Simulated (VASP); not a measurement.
# HfS2 in VASP: single point with HSE06

Aim: the single point of HfS2 with HSE06.

All numbers are computed with VASP 6.6.1; they aren't measurements. Logs are shortened: lines on timing, memory, paths and dates and some standing lists are left out, and cuts for length are marked.

### 1 The cell of the first run

The cell holds a slab with vacuum, 3 atoms: a = 3.722 Å, b = 3.667 Å, c = 30.430 Å, α = 90.00°, β = 90.00°, γ = 120.49°.

### 2 Single point, HSE06 (uniaxial x strain +2.0%)

The input, POSCAR:

```
HfS2
1.0
    3.7219560010      0.0000000000      0.0000000000
   -1.8609780005      3.1601063222      0.0000000000
    0.0000000000      0.0000000000     30.4302746848
Hf S
1 2
Direct
    0.0000000000      0.0000000000      0.2957580927
    0.3346482280      0.6692964561      0.3422687481
    0.6653517720      0.3307035439      0.2492474373
```

The input, INCAR.step1:

```
SYSTEM = HfS2
PREC     = Accurate       ! precision mode
ENCUT    = 400            ! plane-wave cutoff, eV
EDIFF    = 1E-5           ! SCF threshold, eV
ISMEAR   = 0              ! smearing method
SIGMA    = 0.01           ! smearing width, eV
LREAL    = .False.        ! projectors in reciprocal space
LASPH    = .True.         ! aspherical terms in the spheres
NELM     = 120            ! most SCF steps
ALGO     = Normal         ! electronic algorithm
ISIF     = 2              ! what is computed and relaxed
LWAVE    = .True.         ! write WAVECAR
LCHARG   = .False.        ! write CHGCAR
LDIPOL   = .True.       
IDIPOL   = 3            
DIPOL    = 0.5 0.5 0.296
NBANDS   = 18             ! bands
GGA      = PE             ! functional
GGA_COMPAT= .False.      
NELMDL   = -8
```

The input, INCAR.step2:

```
SYSTEM = HfS2
PREC     = Accurate       ! precision mode
ENCUT    = 400            ! plane-wave cutoff, eV
EDIFF    = 1E-6           ! SCF threshold, eV
ISMEAR   = 0              ! smearing method
SIGMA    = 0.01           ! smearing width, eV
LREAL    = .False.        ! projectors in reciprocal space
LASPH    = .True.         ! aspherical terms in the spheres
NELM     = 120            ! most SCF steps
ALGO     = Normal         ! electronic algorithm
ISIF     = 2              ! what is computed and relaxed
LWAVE    = .False.        ! write WAVECAR
LCHARG   = .False.        ! write CHGCAR
LDIPOL   = .True.       
IDIPOL   = 3            
DIPOL    = 0.5 0.5 0.296
GGA      = PE             ! functional
LHFCALC  = .True.         ! exact exchange
HFSCREEN = 0.2079         ! screening, 1/A
PRECFOCK = Normal       
NBANDS   = 18             ! bands
ISTART   = 1            
GGA_COMPAT= .False.
```

The input, KPOINTS:

```
Automatic mesh
0
Gamma
  6 6 1
  0 0 0
```

Potentials or basis: VASP PAW PBE potentials, release 64 (Hf_pv, S).

The run is started by

```bash
$ cat potpaw_PBE.64/Hf_pv/POTCAR potpaw_PBE.64/S/POTCAR > POTCAR
$ cp INCAR.step1 INCAR
$ mpirun -np 1 vasp_std > vasp.out
$ cp INCAR.step2 INCAR
$ mpirun -np 1 vasp_std > vasp.out
```

OUTCAR:

```text
SYSTEM = HfS2
   PREC = Accurate
   ENCUT = 400
   EDIFF = 1E-6
   ISMEAR = 0
   LREAL = .False.
   LASPH = .True.
   NELM = 120
   ISIF = 2
   GGA = PE
   LHFCALC = .True.
   HFSCREEN = 0.2079
   PRECFOCK = Normal
   ISTART = 1

 ion  position               nearest neighbor table
   1  0.000  0.000  0.296-   2 2.54   3 2.54   3 2.56   2 2.56   3 2.56   2 2.56
   2  0.335  0.669  0.342-   1 2.54   1 2.56   1 2.56
   3  0.665  0.331  0.249-   1 2.54   1 2.56   1 2.56

  Warning from LATTYP: Monoclinic adjustment (A1->A3, A2->A1, A3->A2)!
  LATTYP: Found a base centered orthorhombic cell.
 ALAT       =     3.7219560010
 B/A-ratio  =     1.6980890270
 C/A-ratio  =     8.1758824330

  Lattice vectors:

 A1 = (   1.8609780005,  -3.1601063222,   0.0000000000)
 A2 = (   1.8609780005,   3.1601063222,   0.0000000000)
 A3 = (   0.0000000000,   0.0000000000,  30.4302746848)

Analysis of symmetry for initial positions (statically):
=====================================================================
 Subroutine PRICEL returns:
 Original cell was already a primitive cell.

 Routine SETGRP: Setting up the symmetry group for a
 base centered orthorhombic supercell.

 Subroutine GETGRP returns: Found  4 space group operations
 (whereof  2 operations were pure point group operations)
 out of a pool of  8 trial point group operations.

The static configuration has the point symmetry C_1h.
 The point group associated with its full space group is C_2h.

Analysis of symmetry for dynamics (positions and initial velocities):
=====================================================================
 Subroutine PRICEL returns:
 Original cell was already a primitive cell.

 Routine SETGRP: Setting up the symmetry group for a
 base centered orthorhombic supercell.

 Subroutine GETGRP returns: Found  4 space group operations
 (whereof  2 operations were pure point group operations)
 out of a pool of  8 trial point group operations.

The dynamic configuration has the point symmetry C_1h.
 The point group associated with its full space group is C_2h.

 Subroutine INISYM returns: Found  4 space group operations
 (whereof  2 operations are pure point group operations),
 and found     1 'primitive' translations

----------------------------------------------------------------------------------------

                                     Primitive cell

  volume of cell :     357.9141

  direct lattice vectors                    reciprocal lattice vectors
     3.721956001  0.000000000  0.000000000     0.268675933  0.158222525  0.000000000
    -1.860978001  3.160106322  0.000000000     0.000000000  0.316445049  0.000000000
     0.000000000  0.000000000 30.430274685     0.000000000  0.000000000  0.032862010

  length of vectors
     3.721956001  3.667357507 30.430274685     0.311803021  0.316445049  0.032862010

  position of ions in fractional coordinates (direct lattice)
     0.000000000  0.000000000  0.295758093
     0.334648228  0.669296456  0.342268748
     0.665351772  0.330703544  0.249247437

  ion indices of the primitive-cell ions
   primitive index   ion index
                 1           1
                 2           2
                 3           3

----------------------------------------------------------------------------------------

 KPOINTS: Automatic mesh

Automatic generation of k-mesh.
 Grid dimensions read from file:
 generate k-points for:    6    6    1

 Generating k-lattice:

  Cartesian coordinates                     Fractional coordinates (reciprocal lattice)
     0.044779322  0.026370421  0.000000000     0.166666667  0.000000000  0.000000000
     0.000000000  0.052740842  0.000000000     0.000000000  0.166666667  0.000000000
     0.000000000  0.000000000  0.032862010     0.000000000  0.000000000  1.000000000

  Length of vectors
     0.051967170  0.052740842  0.032862010

  Shift w.r.t. Gamma in fractional coordinates (k-lattice)
     0.000000000  0.000000000  0.000000000

 Subroutine IBZKPT returns following result:
 ===========================================

 Found     13 irreducible k-points:

 Following reciprocal coordinates:
            Coordinates               Weight
  0.000000  0.000000  0.000000      1.000000
  0.166667  0.000000  0.000000      4.000000
  0.333333  0.000000  0.000000      4.000000
  0.500000  0.000000  0.000000      2.000000
  0.000000  0.166667  0.000000      2.000000
  0.166667  0.166667  0.000000      4.000000
  0.333333  0.166667  0.000000      4.000000
  0.500000  0.166667  0.000000      4.000000
 -0.333333  0.166667  0.000000      2.000000
  0.000000  0.333333  0.000000      2.000000
  0.166667  0.333333  0.000000      4.000000
  0.333333  0.333333  0.000000      2.000000
  0.000000  0.500000  0.000000      1.000000
   k-points           NKPTS =     13   k-points in BZ     NKDIM =     36   number of bands    NBANDS=     18
   number of dos      NEDOS =    301   number of ions     NIONS =      3
   total plane-waves  NPLWV = 115200
   dimension x,y,z NGX =    24 NGY =   24 NGZ =  200
   dimension x,y,z NGXF=    48 NGYF=   48 NGZF=  400
   ions per type =               1   2
   NGX,Y,Z   is equivalent  to a cutoff of  10.72, 10.88, 10.93 a.u.
   NGXF,Y,Z  is equivalent  to a cutoff of  21.44, 21.76, 21.85 a.u.
 SYSTEM =  HfS2
   PREC   = accura    normal or accurate (medium, high low for compatibility)
   ISTART =      1    job   : 0-new  1-cont  2-samecut
   ICHARG =      0    charge: 1-file 2-atom 10-const
   ISPIN  =      1    spin polarized calculation?
   LNONCOLLINEAR =      F non collinear calculations
   LSORBIT =      F    spin-orbit coupling
   LASPH  =      T    aspherical Exc in radial PAW
   ENCUT  =  400.0 eV  29.40 Ry    5.42 a.u.   6.07  5.98 49.62*2*pi/ulx,y,z
   NELM   =    120;   NELMIN=  2; NELMDL=  0     # of ELM steps
   EDIFF  = 0.1E-05   stopping-criterion for ELM
   LREAL  =      F    real-space projection
   EDIFFG = 0.1E-04   stopping-criterion for IOM
   NSW    =      0    number of steps for IOM
   IBRION =     -1    ionic relax: 0-MD 1-quasi-New 2-CG
   NFREE  =      0    steps in history (QN), initial steepest desc. (CG)
   ISIF   =      2    stress and relaxation
   ISYM   =      3    0-nonsym 1-usesym 2-fastsym
   POTIM  = 0.5000    time-step for ionic-motion
   TEBEG  =    0.0;   TEEND  =   0.0 temperature during run
   PSTRESS=    0.0 pullay stress
   NELECT =      22.0000    total number of electrons
   NUPDOWN=      -1.0000    fix difference up-down
   EMIN   =  10.00;   EMAX   =-10.00  energy-range for DOS
   EFERMI =   0.00;   METHOD = LEGACY
   ISMEAR =     0;   SIGMA  =   0.01  broadening in eV -4-tet -1-fermi 0-gaus
   EFERMI_NEDOS =   21; number of points for ismear=-14 and -15
   IALGO  =     38    algorithm
   IMIX   =      1    mixing-type and parameters
     AMIX     =   0.40;   BMIX     =  1.00
     AMIX_MAG =   1.60;   BMIX_MAG =  1.00
  volume/ion in A,a.u.               =     119.30       805.11
  Fermi-wavevector in a.u.,A,eV,Ry     =   0.646085  1.220923  5.679418  0.417425
  Thomas-Fermi vector in A             =   1.713952
   LORBIT       =      0    0 simple, 1 ext, 2 COOP (PROOUT), +10 PAW based schemes
   GGA     = PE    functional components
   LHFCALC =     T    Hartree Fock is set to
   PRECFOCK=normal    Normal, Fast or Accurate (Low or Medium for compatibility)
   ENCUT4O =  -1.0   cutoff for four orbital integrals eV
   NKREDX  =     1    reduce k-point grid by
   NKREDY  =     1    reduce k-point grid by
   NKREDZ  =     1    reduce k-point grid by
   AEXX    =    0.2500 exact exchange contribution
   HFSCREEN=    0.2079 screening length (either q_TF or 0.3 A-1)
   HFSCREENC=   0.2079 screening length for correlation (either q_TF or 0.3 A-1)
   ENCUTFOCK=  -1.0 apply spherical cutoff to Coloumb kernel
   IVDW    =     0    specifies the selected vdW correction
   LEPSILON=     F    determine dielectric tensor
   LRPA    =     F    only Hartree local field effects (RPA)
 non-spin polarized calculation
 Gauss-broadening in eV      SIGMA  =   0.01
  energy-cutoff  :      400.00
  volume of cell :      357.91
 maximum number of plane-waves:      6578
  NGX = 20; NGY = 18; NGZ =160

 dipolmoment           0.000000      0.000000     -0.000000 electrons x Angstroem

 number of electron      22.0000000 magnetization

 dipolmoment           0.000000      0.000000      0.000007 electrons x Angstroem

 Free energy of the ion-electron system (eV)
  ---------------------------------------------------
  ext. energy  EPLUGINS =         0.00000000
  ---------------------------------------------------
  free energy    TOTEN  =       -26.93800091 eV

  energy without entropy =      -26.93800091  energy(sigma->0) =      -26.93800091

 E-fermi :  -5.0922     XC(G=0):  -1.7633

 val. band max:       -5.2402968332   @ k =   0.0000   0.0000   0.0000
 cond. band min:      -3.0137661146   @ k =   0.5000   0.0000   0.0000
 fundamental gap:      2.2265307185
 Fermi energy:        -5.0921918652

 k-point     1 :       0.0000    0.0000    0.0000
  band No.  band energies     occupation
      1     -38.0133      2.00000
      2     -37.8835      2.00000
      3     -37.8810      2.00000
      4     -19.3196      2.00000
      5     -17.7516      2.00000
      6      -9.5299      2.00000
[... 10 lines left out ...]
     17       1.6085      0.00000
     18       1.8365      0.00000

 k-point     2 :       0.1667    0.0000    0.0000
  band No.  band energies     occupation
      1     -38.0044      2.00000
      2     -37.9333      2.00000
      3     -37.8928      2.00000
      4     -19.0002      2.00000
      5     -17.7878      2.00000
      6      -9.2101      2.00000
[... 10 lines left out ...]
     17       1.7622      0.00000
     18       2.1162      0.00000

 k-point     3 :       0.3333    0.0000    0.0000
  band No.  band energies     occupation
      1     -38.0328      2.00000
      2     -37.9865      2.00000
      3     -37.9148      2.00000
      4     -18.3277      2.00000
      5     -17.8095      2.00000
      6      -9.5762      2.00000
[... 10 lines left out ...]
     17       2.3187      0.00000
     18       3.2464      0.00000

 k-point     4 :       0.5000    0.0000    0.0000
  band No.  band energies     occupation
      1     -38.0817      2.00000
      2     -37.9776      2.00000
      3     -37.9256      2.00000
      4     -18.1173      2.00000
      5     -17.6272      2.00000
      6     -10.3491      2.00000
[... 144 lines left out ...]
      4     -17.9929      2.00000
      5     -17.7190      2.00000
      6      -9.8178      2.00000
[... 10 lines left out ...]
     17       3.0411      0.00000
     18       3.6500      0.00000

 k-point    12 :       0.3333    0.3333    0.0000
  band No.  band energies     occupation
      1     -38.0269      2.00000
      2     -38.0178      2.00000
      3     -37.9717      2.00000
      4     -17.7887      2.00000
      5     -17.7511      2.00000
      6      -9.2996      2.00000
[... 10 lines left out ...]
     17       3.9791      0.00000
     18       4.8430      0.00000

 k-point    13 :       0.0000    0.5000    0.0000
  band No.  band energies     occupation
      1     -38.0891      2.00000
      2     -37.9739      2.00000
      3     -37.9341      2.00000
      4     -18.1047      2.00000
      5     -17.5740      2.00000
      6     -10.3232      2.00000
[... 10 lines left out ...]
     17       2.3909      0.00000
     18       3.2765      0.00000

------------------------ aborting loop because EDIFF is reached ----------------------------------------

 vacuum level on the upper side and lower side of the slab       (xc-potential included)         0.002         0.002

  FORCE on cell =-STRESS in cart. coord.  units (eV):
  Direction    XX          YY          ZZ          XY          YZ          ZX
  --------------------------------------------------------------------------------------
  -------------------------------------------------------------------------------------
  Total       -1.7360478     -0.7645944     -0.4029119      0.0000000     -0.0109767      0.0000000
  in kB       -7.7712962     -3.4226533     -1.8036068      0.0000000     -0.0491363      0.0000000
  external PRESSURE =      -4.3325188 kB  Pullay stress =       0.0000000 kB

 VOLUME and BASIS-vectors are now :
 -----------------------------------------------------------------------------
  energy-cutoff  :      400.00
  volume of cell :      357.91
      direct lattice vectors                 reciprocal lattice vectors
     3.721956001  0.000000000  0.000000000     0.268675933  0.158222525  0.000000000
    -1.860978001  3.160106322  0.000000000     0.000000000  0.316445049  0.000000000
     0.000000000  0.000000000 30.430274685     0.000000000  0.000000000  0.032862010

 POSITION                                       TOTAL-FORCE (eV/Angst)
 -----------------------------------------------------------------------------------
      0.00000      0.00000      9.00000         0.000000      0.000000      0.000000
     -0.00000      2.11505     10.41533         0.000000     -0.003903     -0.125703
      1.86098      1.04506      7.58467        -0.000000      0.003903      0.125703
 -----------------------------------------------------------------------------------
    total drift:                               -0.000000      0.000001      0.000008

  FREE ENERGIE OF THE ION-ELECTRON SYSTEM (eV)
  ---------------------------------------------------
  free  energy   TOTEN  =       -26.9380009144 eV

  energy  without entropy=      -26.9380009144  energy(sigma->0) =      -26.93800091

 vacuum level on the upper side and lower side of the slab         1.798         1.798
```

Run time: 86 min. Hardware: 1 thread of Intel Xeon 8259CL, shared host; peak memory 0.51 GiB.

Results:

* Free energy: -26.9380 eV
* Largest force: 0.126 eV/Å
* Band gap on the k mesh: 2.23 eV (least direct gap 2.88 eV)

Forces in eV/Å, atoms in the order of the input:
```
Hf   0.000  0.000  0.000
S    0.000 -0.004 -0.126
S    0.000  0.004  0.126
```

Levels at points of the mesh, in eV from the valence-band top:
```tsv
k point	band 7	band 8	band 9	band 10	band 11	band 12	band 13	band 14	band 15	band 16
(0.00, 0.00, 0.00)	-3.04	-2.92	-0.81	-0.11	0.00	2.88	3.04	3.90	6.26	6.82
(0.50, 0.00, 0.00)	-3.29	-2.62	-2.32	-1.36	-1.22	2.23	4.92	5.17	7.36	7.38
(0.00, 0.50, 0.00)	-3.27	-2.75	-2.36	-1.37	-1.29	2.24	5.09	5.12	7.27	7.39
```

Caveat: the cell differs from its parent crystal (uniaxial x strain +2.0%); the PAW data sets were made with another functional, which shifts forces and pressure a little; spin-orbit coupling is left out, which moves the levels of the heavy elements.
